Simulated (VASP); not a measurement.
# BP in VASP: notebook

Runs on BP. Level: PBE. Tasks: electric field gradients.

Everything below comes from runs of VASP 6.6.1. Logs are shortened: lines on timing, memory, paths and dates and some standing lists are left out, and cuts for length are marked.

## 1. The cell of the first run

The structure is tetragonal, space group I-4m2 (No. 119). The conventional cell has a = 3.177 Å, b = 3.177 Å, c = 4.629 Å, α = 90.00°, β = 90.00°, γ = 90.00°. Within 2.6 Å of B (site symmetry -4m2) lie 4 P at 1.97 Å. P (site symmetry -4m2) has 4 B at 1.97 Å within 2.6 Å.

## 2. Electric field gradients, PBE (z stretched by +2 % at fixed volume)

INCAR reads:

```
PREC = Accurate ; ENCUT = 420
EDIFF = 1E-8 ; ISMEAR = -1
SIGMA = 0.05 ; LREAL = False
LASPH = True ; NELM = 120
ALGO = Normal ; ISIF = 2
LWAVE = False ; LCHARG = False
GGA = PE ; LEFG = True
NBANDS = 11 ; GGA_COMPAT = False
```

KPOINTS reads:

```
Automatic mesh
0
Gamma
  15 15 15
```

POSCAR reads:

```
BP
1.0
    0.0000000000      2.2466447751      2.3143800000
    2.2466447751      0.0000000000      2.3143800000
    2.2466447751      2.2466447751      0.0000000000
B P
1 1
Direct
    0.0000000000      0.0000000000      0.0000000000
    0.7500000000      0.7500000000      0.7500000000
```

Potentials or basis: VASP PAW PBE potentials, release 64 (B, P).

Command:

```console
$ cat potpaw_PBE.64/B/POTCAR potpaw_PBE.64/P/POTCAR > POTCAR
$ mpirun -np 1 vasp_std > vasp.out
```

OUTCAR:

```text
PREC = Accurate
   ENCUT = 420
   EDIFF = 1E-8
   ISMEAR = -1
   LREAL = False
   LASPH = True
   NELM = 120
   ISIF = 2
   GGA = PE

 ion  position               nearest neighbor table
   1  0.000  0.000  0.000-   2 1.97   2 1.97   2 1.97   2 1.97
   2  0.750  0.750  0.750-   1 1.97   1 1.97   1 1.97   1 1.97

  LATTYP: Found a body centered tetragonal cell.
 ALAT       =     3.1772355108
 C/A-ratio  =     1.4568513994

  Lattice vectors:

 A1 = (  -2.2466447751,   0.0000000000,   2.3143800000)
 A2 = (   2.2466447751,   0.0000000000,   2.3143800000)
 A3 = (   0.0000000000,   2.2466447751,  -2.3143800000)

Analysis of symmetry for initial positions (statically):
=====================================================================
 Subroutine PRICEL returns:
 Original cell was already a primitive cell.

 Routine SETGRP: Setting up the symmetry group for a
 body centered tetragonal supercell.

 Subroutine GETGRP returns: Found  8 space group operations
 (whereof  8 operations were pure point group operations)
 out of a pool of 16 trial point group operations.

The static configuration has the point symmetry D_2d.

Analysis of symmetry for dynamics (positions and initial velocities):
=====================================================================
 Subroutine PRICEL returns:
 Original cell was already a primitive cell.

 Routine SETGRP: Setting up the symmetry group for a
 body centered tetragonal supercell.

 Subroutine GETGRP returns: Found  8 space group operations
 (whereof  8 operations were pure point group operations)
 out of a pool of 16 trial point group operations.

The dynamic configuration has the point symmetry D_2d.

 Subroutine INISYM returns: Found  8 space group operations
 (whereof  8 operations are pure point group operations),
 and found     1 'primitive' translations

----------------------------------------------------------------------------------------

                                     Primitive cell

  volume of cell :      23.3633

  direct lattice vectors                    reciprocal lattice vectors
     0.000000000  2.246644775  2.314380000    -0.222554097  0.222554097  0.216040581
     2.246644775  0.000000000  2.314380000     0.222554097 -0.222554097  0.216040581
[... 133 lines left out ...]
 E-fermi :   8.0287     XC(G=0): -10.9084

 val. band max:        7.5353754452   @ k =   0.0000   0.0000   0.0000
 cond. band min:       8.5506507550   @ k =   0.4000   0.0000   0.4000
 fundamental gap:      1.0152753098
 Fermi energy:         8.0286586645

 k-point     1 :       0.0000    0.0000    0.0000
  band No.  band energies     occupation
      1      -8.0265      2.00000
      2       7.2340      2.00000
      3       7.5354      1.99990
      4       7.5354      1.99990
      5      10.7848      0.00000
      6      10.7848      0.00000
      7      10.9501      0.00000
      8      14.7925      0.00000
      9      18.9426      0.00000
     10      19.1579      0.00000
     11      19.9581      0.00000
[... 309 lines left out ...]
 k-point    24 :       0.2000    0.1333    0.0000
  band No.  band energies     occupation
      1      -7.3338      2.00000
      2       4.7820      2.00000
      3       5.8579      2.00000
      4       5.9972      2.00000
      5      10.3342      0.00000
      6      13.0319      0.00000
      7      13.2071      0.00000
      8      14.4901      0.00000
      9      17.8218      0.00000
     10      20.3640      0.00000
     11      20.9081      0.00000

 [... further k-points ...]

------------------------ aborting loop because EDIFF is reached ----------------------------------------

  FORCE on cell =-STRESS in cart. coord.  units (eV):
  Direction    XX          YY          ZZ          XY          YZ          ZX
  --------------------------------------------------------------------------------------
  -------------------------------------------------------------------------------------
  Total        0.5377462      0.5377462     -0.6702522      0.0000000      0.0000000      0.0000000
  in kB       36.8769055     36.8769055    -45.9637375      0.0000000      0.0000000      0.0000000
  external PRESSURE =       9.2633578 kB  Pullay stress =       0.0000000 kB

 VOLUME and BASIS-vectors are now :
 -----------------------------------------------------------------------------
  energy-cutoff  :      420.00
  volume of cell :       23.36
      direct lattice vectors                 reciprocal lattice vectors
     0.000000000  2.246644775  2.314380000    -0.222554097  0.222554097  0.216040581
     2.246644775  0.000000000  2.314380000     0.222554097 -0.222554097  0.216040581
     2.246644775  2.246644775  0.000000000     0.222554097  0.222554097 -0.216040581

 POSITION                                       TOTAL-FORCE (eV/Angst)
 -----------------------------------------------------------------------------------
      0.00000      0.00000      0.00000         0.000000      0.000000     -0.000000
      3.36997      3.36997      3.47157        -0.000000     -0.000000      0.000000
 -----------------------------------------------------------------------------------
    total drift:                                0.000000      0.000000     -0.000000

  FREE ENERGIE OF THE ION-ELECTRON SYSTEM (eV)
  ---------------------------------------------------
  free  energy   TOTEN  =       -12.9185160013 eV

  energy  without entropy=      -12.9185158835  energy(sigma->0) =      -12.91851594

 Electric field gradients (V/A^2)
---------------------------------------------------------------------
 ion       V_xx      V_yy      V_zz      V_xy      V_xz      V_yz
---------------------------------------------------------------------
   1      -0.100    -0.100     0.200     0.000     0.000     0.000
   2      -0.766    -0.766     1.532    -0.000    -0.000    -0.000
---------------------------------------------------------------------

 Electric field gradients after diagonalization (V/A^2)
 (convention: |V_zz| > |V_xx| > |V_yy|)
----------------------------------------------------------------------
 ion       V_xx      V_yy      V_zz     asymmetry (V_yy - V_xx)/ V_zz
----------------------------------------------------------------------
   1      -0.100    -0.100     0.200       0.000
   2      -0.766    -0.766     1.532       0.000
----------------------------------------------------------------------

           NMR quadrupolar parameters

 Cq : quadrupolar parameter    Cq=e*Q*V_zz/h
 eta: asymmetry parameters     (V_yy - V_xx)/ V_zz
 Q  : nuclear electric quadrupole moment in mb (millibarn)
----------------------------------------------------------------------
 ion       Cq(MHz)       eta       Q (mb)
----------------------------------------------------------------------
   1       0.000       0.000       1.000
   2       0.004       0.000       1.000
----------------------------------------------------------------------
```

OSZICAR:

```text
N       E                     dE             d eps       ncg     rms          rms(c)
DAV:   1     0.603544012728E+01    0.60354E+01   -0.35349E+03  6392   0.554E+02
DAV:   2    -0.131439196178E+02   -0.19179E+02   -0.18333E+02  8638   0.977E+01
DAV:   3    -0.136225634546E+02   -0.47864E+00   -0.47767E+00  7948   0.136E+01
DAV:   4    -0.136243847423E+02   -0.18213E-02   -0.18212E-02  7288   0.100E+00
DAV:   5    -0.136243942864E+02   -0.95440E-05   -0.95437E-05  7925   0.699E-02    0.721E+00
DAV:   6    -0.130162887005E+02    0.60811E+00   -0.13907E+00  7206   0.506E+00    0.388E+00
DAV:   7    -0.129258289444E+02    0.90460E-01   -0.23074E-01  7904   0.238E+00    0.133E+00
DAV:   8    -0.129179885029E+02    0.78404E-02   -0.26492E-02  7437   0.914E-01    0.194E-01
DAV:   9    -0.129183080122E+02   -0.31951E-03   -0.70443E-04  7442   0.179E-01    0.124E-01
DAV:  10    -0.129185042627E+02   -0.19625E-03   -0.24731E-04  7160   0.982E-02    0.282E-02
DAV:  11    -0.129185151033E+02   -0.10841E-04   -0.11794E-05  8074   0.226E-02    0.338E-02
DAV:  12    -0.129185160628E+02   -0.95946E-06   -0.46070E-06  7164   0.105E-02    0.140E-02
DAV:  13    -0.129185159420E+02    0.12079E-06   -0.12653E-07  7764   0.228E-03    0.602E-03
DAV:  14    -0.129185160104E+02   -0.68394E-07   -0.39550E-08  7353   0.104E-03    0.245E-04
DAV:  15    -0.129185160013E+02    0.90610E-08   -0.21974E-09  3852   0.307E-04
   1 F= -.12918516E+02 E0= -.12918516E+02  d E =-.117863E-06
```

It took 71 s on 1 thread of Intel Xeon 8259CL, shared host; peak memory 0.17 GiB.

Results:

```yaml
Free_energy: -12.9185 eV
Pressure: 0.9 GPa
Band_gap_on_the_k_mesh: 1.02 eV (least direct gap 3.25 eV)
Largest_electric_field_gradient_by_atom: B +0.2; P +1.5 V/Å²
```

Stress tensor (GPa, compression positive):
```
 3.69  0.00  0.00
 0.00  3.69  0.00
 0.00  0.00 -4.60
```

Levels at points of the mesh, in eV from the valence-band top:
| k point | band 2 | band 3 | band 4 | band 5 | band 6 | band 7 |
| --- | --- | --- | --- | --- | --- | --- |
| (0.00, 0.00, 0.00) | -0.30 | 0.00 | 0.00 | 3.25 | 3.25 | 3.41 |

Electric field gradients, principal values (V/Å²):
```tsv
atom	least	middle	greatest (by size)
1 B	-0.100	-0.100	0.200
2 P	-0.766	-0.766	1.532
```

Caveat: the stress differs along the axes, from -5 to 4 GPa; without QUAD_EFG the Cq values of the log hold for a quadrupole moment of 1 mb, not for the nuclei.

## 3. Electric field gradients, PBE (xy shear strain of +1 %)

INCAR reads:

```
SYSTEM = BP
ALGO = Normal
EDIFF = 1E-8
ENCUT = 420
GGA = PE
GGA_COMPAT = .FALSE.
ISIF = 2
ISMEAR = -1
LASPH = .TRUE.
LCHARG = .FALSE.
LEFG = .TRUE.
LREAL = .FALSE.
LWAVE = .FALSE.
NBANDS = 11
NELM = 120
PREC = Accurate
SIGMA = 0.05
```

KPOINTS reads:

```
k-points
0
G
  15 15 15
  0 0 0
```

POSCAR reads:

```
BP
1.0
    0.0113450000      2.2690000000      2.2690000000
    2.2690000000      0.0113450000      2.2690000000
    2.2803450000      2.2803450000      0.0000000000
B P
1 1
Direct
    0.0000000000      0.0000000000      0.0000000000
    0.7500000000      0.7500000000      0.7500000000
```

Potentials or basis: VASP PAW PBE potentials, release 64 (B, P).

Command:

```console
$ cat potpaw_PBE.64/B/POTCAR potpaw_PBE.64/P/POTCAR > POTCAR
$ mpirun -np 1 vasp_std > vasp.out
```

OUTCAR:

```text
SYSTEM = BP
   EDIFF = 1E-8
   ENCUT = 420
   GGA = PE
   ISIF = 2
   ISMEAR = -1
   LASPH = .TRUE.
   LREAL = .FALSE.
   NELM = 120
   PREC = Accurate

 ion  position               nearest neighbor table
   1  0.000  0.000  0.000-   2 1.96   2 1.96   2 1.97   2 1.97
   2  0.750  0.750  0.750-   1 1.96   1 1.96   1 1.97   1 1.97

  LATTYP: Found a body centered orthorhombic cell.
 ALAT       =     3.1928063202
 B/A-ratio  =     1.0100502513
 C/A-ratio  =     1.4213201632

  Lattice vectors:

 A1 = (   2.2690000000,   0.0113450000,  -2.2690000000)
 A2 = (  -2.2690000000,  -0.0113450000,  -2.2690000000)
 A3 = (   0.0113450000,   2.2690000000,   2.2690000000)

Analysis of symmetry for initial positions (statically):
=====================================================================
 Subroutine PRICEL returns:
 Original cell was already a primitive cell.

 Routine SETGRP: Setting up the symmetry group for a
 body centered orthorhombic supercell.

 Subroutine GETGRP returns: Found  4 space group operations
 (whereof  4 operations were pure point group operations)
 out of a pool of  8 trial point group operations.

The static configuration has the point symmetry C_2v.

Analysis of symmetry for dynamics (positions and initial velocities):
=====================================================================
 Subroutine PRICEL returns:
 Original cell was already a primitive cell.

 Routine SETGRP: Setting up the symmetry group for a
 body centered orthorhombic supercell.

[... 481 lines left out ...]
 k-point    24 :       0.2000    0.1333    0.0000
  band No.  band energies     occupation
      1      -7.3102      2.00000
      2       4.8567      2.00000
      3       5.6715      2.00000
      4       6.0561      2.00000
      5      10.1531      0.00000
      6      13.1321      0.00000
      7      13.1906      0.00000
      8      14.5418      0.00000
      9      18.1697      0.00000
     10      20.0388      0.00000
     11      21.0059      0.00000

 [... further k-points ...]

------------------------ aborting loop because EDIFF is reached ----------------------------------------

  FORCE on cell =-STRESS in cart. coord.  units (eV):
  Direction    XX          YY          ZZ          XY          YZ          ZX
  --------------------------------------------------------------------------------------
  -------------------------------------------------------------------------------------
  Total        0.1408385      0.1408385      0.1382053     -0.3012983      0.0000000      0.0000000
  in kB        9.6584896      9.6584896      9.4779120    -20.6625857      0.0000000      0.0000000
  external PRESSURE =       9.5982971 kB  Pullay stress =       0.0000000 kB

 VOLUME and BASIS-vectors are now :
 -----------------------------------------------------------------------------
  energy-cutoff  :      420.00
  volume of cell :       23.36
      direct lattice vectors                 reciprocal lattice vectors
     0.011345000  2.269000000  2.269000000    -0.221468736  0.221468736  0.220361393
     2.269000000  0.011345000  2.269000000     0.221468736 -0.221468736  0.220361393
     2.280345000  2.280345000  0.000000000     0.219265067  0.219265067 -0.220361393

 POSITION                                       TOTAL-FORCE (eV/Angst)
 -----------------------------------------------------------------------------------
      0.00000      0.00000      0.00000         0.000000      0.000000     -0.073108
      3.42052      3.42052      3.40350        -0.000000     -0.000000      0.073108
 -----------------------------------------------------------------------------------
    total drift:                               -0.000000     -0.000000      0.000007

  FREE ENERGIE OF THE ION-ELECTRON SYSTEM (eV)
  ---------------------------------------------------
  free  energy   TOTEN  =       -12.9288132024 eV

  energy  without entropy=      -12.9288131773  energy(sigma->0) =      -12.92881319

 Electric field gradients (V/A^2)
---------------------------------------------------------------------
 ion       V_xx      V_yy      V_zz      V_xy      V_xz      V_yz
---------------------------------------------------------------------
   1      -0.003    -0.003     0.005     0.604     0.000     0.000
   2      -0.000    -0.000     0.001     2.498    -0.000    -0.000
---------------------------------------------------------------------

 Electric field gradients after diagonalization (V/A^2)
 (convention: |V_zz| > |V_xx| > |V_yy|)
----------------------------------------------------------------------
 ion       V_xx      V_yy      V_zz     asymmetry (V_yy - V_xx)/ V_zz
----------------------------------------------------------------------
   1       0.602     0.005    -0.607       0.983
   2       2.498     0.001    -2.499       0.999
----------------------------------------------------------------------

           NMR quadrupolar parameters

 Cq : quadrupolar parameter    Cq=e*Q*V_zz/h
 eta: asymmetry parameters     (V_yy - V_xx)/ V_zz
 Q  : nuclear electric quadrupole moment in mb (millibarn)
----------------------------------------------------------------------
 ion       Cq(MHz)       eta       Q (mb)
----------------------------------------------------------------------
   1      -0.001       0.983       1.000
   2      -0.006       0.999       1.000
----------------------------------------------------------------------
```

OSZICAR:

```text
N       E                     dE             d eps       ncg     rms          rms(c)
DAV:   1     0.601745591986E+01    0.60175E+01   -0.34853E+03 11299   0.554E+02
DAV:   2    -0.131521680201E+02   -0.19170E+02   -0.18294E+02 15153   0.984E+01
DAV:   3    -0.136346518563E+02   -0.48248E+00   -0.48152E+00 14195   0.137E+01
DAV:   4    -0.136364788946E+02   -0.18270E-02   -0.18269E-02 12801   0.101E+00
DAV:   5    -0.136364884983E+02   -0.96037E-05   -0.96035E-05 14100   0.709E-02    0.721E+00
DAV:   6    -0.130269078498E+02    0.60958E+00   -0.13914E+00 12848   0.507E+00    0.389E+00
DAV:   7    -0.129361029227E+02    0.90805E-01   -0.23229E-01 14074   0.239E+00    0.133E+00
DAV:   8    -0.129282834454E+02    0.78195E-02   -0.26521E-02 13378   0.915E-01    0.194E-01
DAV:   9    -0.129286048216E+02   -0.32138E-03   -0.70410E-04 13192   0.179E-01    0.125E-01
DAV:  10    -0.129288012339E+02   -0.19641E-03   -0.24725E-04 12800   0.982E-02    0.280E-02
DAV:  11    -0.129288122685E+02   -0.11035E-04   -0.11987E-05 14293   0.228E-02    0.337E-02
DAV:  12    -0.129288132493E+02   -0.98074E-06   -0.44799E-06 12731   0.104E-02    0.134E-02
DAV:  13    -0.129288131359E+02    0.11332E-06   -0.12373E-07 13766   0.226E-03    0.547E-03
DAV:  14    -0.129288132097E+02   -0.73741E-07   -0.37275E-08 13007   0.104E-03    0.118E-04
DAV:  15    -0.129288132024E+02    0.73189E-08   -0.18860E-09  6886   0.290E-04
   1 F= -.12928813E+02 E0= -.12928813E+02  d E =-.250563E-07
```

stdout:

```text
POSCAR found type information on POSCAR B P
 POSCAR found :  2 types and       2 ions
 scaLAPACK will be used
 LDA part: xc-table for (Slater+PW92), standard interpolation
 POSCAR, INCAR and KPOINTS ok, starting setup
 FFT: planning ... GRIDC
 FFT: planning ... GRID_SOFT
 FFT: planning ... GRID
 WAVECAR not read
 entering main loop
ion   1

ion   2
```

It took 1.8 min on 1 thread of Intel Xeon 8259CL, shared host; peak memory 0.21 GiB.

Results:

| Item | Value |
| --- | --- |
| Free energy | -12.9288 eV |
| Pressure | 1.0 GPa |
| Largest force | 0.073 eV/Å |
| Band gap on the k mesh | 1.22 eV (least direct gap 3.29 eV) |
| Largest electric field gradient by atom | B -0.6; P -2.5 V/Å² |

Forces in eV/Å, atoms in the order of the input:
```
B    0.000  0.000 -0.073
P    0.000  0.000  0.073
```

Stress tensor (GPa, compression positive):
```
 0.97 -2.07  0.00
-2.07  0.97  0.00
 0.00  0.00  0.95
```

Levels at points of the mesh, in eV from the valence-band top:
```
           k point  band 2  band 3  band 4  band 5  band 6  band 7
(0.00, 0.00, 0.00)   -0.03   -0.01    0.00    3.29    3.38    3.49
```

Electric field gradients, principal values (V/Å²):
```
atom  least  middle  greatest (by size)
 1 B  0.005   0.602              -0.607
 2 P  0.001   2.498              -2.499
```

Caveat: the cell differs from its parent crystal (xy shear strain of +1 %); without QUAD_EFG the Cq values of the log hold for a quadrupole moment of 1 mb, not for the nuclei. A k mesh can miss the band edges.

(Continued in part 2 of 2.)
